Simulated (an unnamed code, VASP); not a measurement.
## In2AsN in VASP and in the unnamed code

Contents of POSCAR:

```
In2AsN
1.0
    3.8857293516      0.0000000000      0.0000000000
   -1.9428646758      3.3651403307      0.0000000000
    0.0000000000      0.0000000000      6.5723245600
N As In
1 1 2
Direct
    0.6666666667      0.3333333333      0.0019160996
    0.3333333333      0.6666666667      0.4898705545
    0.6666666667      0.3333333333      0.6723088923
    0.3333333333      0.6666666667      0.0859044537
```

File INCAR.step1:

```
PREC = Accurate
ENCUT = 520
ISMEAR = -1
SIGMA = 0.02
LREAL = False
LASPH = True
NELM = 100
NBANDS = 26
GGA = PE
ALGO = Normal
EDIFF = 1E-4
LWAVE = True
LCHARG = False
```

INCAR.step2

```
PREC = Accurate
ENCUT = 520
EDIFF = 1E-7
ISMEAR = -1
SIGMA = 0.02
LREAL = False
LASPH = True
NELM = 100
ALGO = Normal
ISIF = 2
LWAVE = False
LCHARG = False
METAGGA = R2SCAN
LMIXTAU = True
NBANDS = 26
ISTART = 1
```

The input KPOINTS:

```
regular mesh
0
Gamma
  6 6 4
```

Input for the unnamed code:

```yaml
crystal:
  lattice:
    - [3.8857293516, 0.0, 0.0]
    - [-1.9428646758, 3.3651403307, 0.0]
    - [0.0, 0.0, 6.57232456]
  atoms:
    - { symbol: "N", position: [0.6666666667, 0.3333333333, 0.0019160996] }
    - { symbol: As, position: [0.3333333333, 0.6666666667, 0.4898705545] }
    - { symbol: In, position: [0.6666666667, 0.3333333333, 0.6723088923] }
    - { symbol: In, position: [0.3333333333, 0.6666666667, 0.0859044537] }
kpoints:
  mp_grid: { grid: [6, 6, 4] }
hamiltonian:
  xc: r2scan
scf:
  occupations: { method: fermi_dirac, width: 0.02 }
  n_extra_bands: 5
output:
  forces: true
  stress: true
  eigenvalues: true
```

Alike in both runs: task single point; functional r2SCAN; k mesh 6 × 6 × 4; occupations fermi-dirac, width 0.02 eV; no spin polarisation.

```csv
,VASP,unnamed code
version,VASP 6.6.1,unnamed code
potentials or method,"VASP PAW PBE potentials, release 64 (N, As, In_d)","plane waves, PAW"
plane-wave cutoff (eV),520,500
valence electrons in the cell,36,46
```

```csv
,VASP,unnamed code,unnamed code less VASP
pressure (GPa),0.1,0.0,-0.15
rms of the force components (eV/Å),0.012,0.004,-0.0085
```

VASP's potentials were made for PBE, not for r2SCAN. Atom by atom the forces differ by 0.013 eV/Å (rms over components). The functional is the same, so the differences come from potentials, cutoffs and numerics. VASP's potentials hold 36 valence electrons a cell and the unnamed code's 46, so a difference there can come from the potentials and not from the codes.

Cost of the runs:

- unnamed code: 3.5 s of wall time on 4 threads (processor not recorded), started by `dft run input.yaml --threads 4 --pin off --max-ram 3686MiB --backend cpu --events-out ev --progress --plain --runs-dir out`.

Each run was timed once on a host shared with other jobs, which can slow it. A run may also have computed things that aren't shown. The unnamed code was a development build.
